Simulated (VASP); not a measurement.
# EuS: single point with r2SCAN

EuS:

```xyz
2
Lattice="0.0000 3.0369 3.0369 3.0369 0.0000 3.0369 3.0369 3.0369 0.0000" Properties=species:S:1:pos:R:3 pbc="T T T"
Eu    0.0000    0.0000    0.0000
S     3.0369    3.0369    3.0369
```

```json
{
 "Program": "VASP 6.6.1",
 "Task": "single point",
 "Functional": "r2SCAN",
 "Potentials or basis": "VASP PAW PBE potentials, release 64 (Eu, S)",
 "Cutoff": "800 eV",
 "k mesh": "8 × 8 × 8",
 "Occupations": "fermi-dirac, width 0.05 eV",
 "Spin": "collinear spin, ferromagnetic start",
 "Starting moments": "[7.0, 0.0] μB"
}
```

| Item | Value |
| --- | --- |
| Pressure | -4.8 GPa |
| Band gap on the k mesh | zero (filled and empty bands overlap) |
| Net moment | 7.00 μB per cell |
| Site moments | Eu +6.55; S -0.08 μB |
| Valence electrons inside the program's atomic spheres | Eu 14.80; S 3.75 |

Levels at points of the mesh, in eV from the Fermi level:
Spin up:
| k point | band 12 | band 13 | band 14 | band 15 | band 16 | band 17 | band 18 | band 19 |
| --- | --- | --- | --- | --- | --- | --- | --- | --- |
| (0.00, 0.00, 0.00) | -0.31 | -0.04 | -0.04 | -0.04 | 0.91 | 1.25 | 1.25 | 1.25 |
| (0.50, 0.00, 0.00) | -0.34 | -0.34 | -0.31 | -0.30 | 3.02 | 3.28 | 3.68 | 3.68 |
| (0.50, 0.50, 0.00) | -0.35 | -0.35 | -0.31 | -0.16 | -0.16 | 3.17 | 3.28 | 4.49 |
Spin down:
| k point | band 5 | band 6 | band 7 | band 8 | band 9 | band 10 | band 11 | band 12 |
| --- | --- | --- | --- | --- | --- | --- | --- | --- |
| (0.00, 0.00, 0.00) | -14.08 | -2.90 | -2.90 | -2.90 | 1.56 | 2.09 | 2.09 | 2.09 |
| (0.50, 0.00, 0.00) | -13.24 | -5.24 | -3.93 | -3.93 | 3.13 | 4.16 | 4.91 | 4.91 |
| (0.50, 0.50, 0.00) | -13.78 | -4.05 | -3.26 | -3.26 | 0.10 | 4.20 | 4.26 | 5.56 |

Wall time 17 min on 1 thread of Oxide Virtual Turin-like Processor, with other jobs on the host, peak memory 0.36 GiB.

Caveat: the cell stands under tension; the PAW data sets were made with another functional, which shifts forces and pressure a little; spin-orbit coupling is left out, which moves the levels of the heavy elements; a cell with one magnetic atom can't hold antiferromagnetic order, which such compounds often take; semilocal functionals describe open f shells poorly, which spoils levels, moments and volumes. With open d or f shells a metallic result of r2SCAN can be an artefact of self-interaction; +U or a hybrid may open a gap.
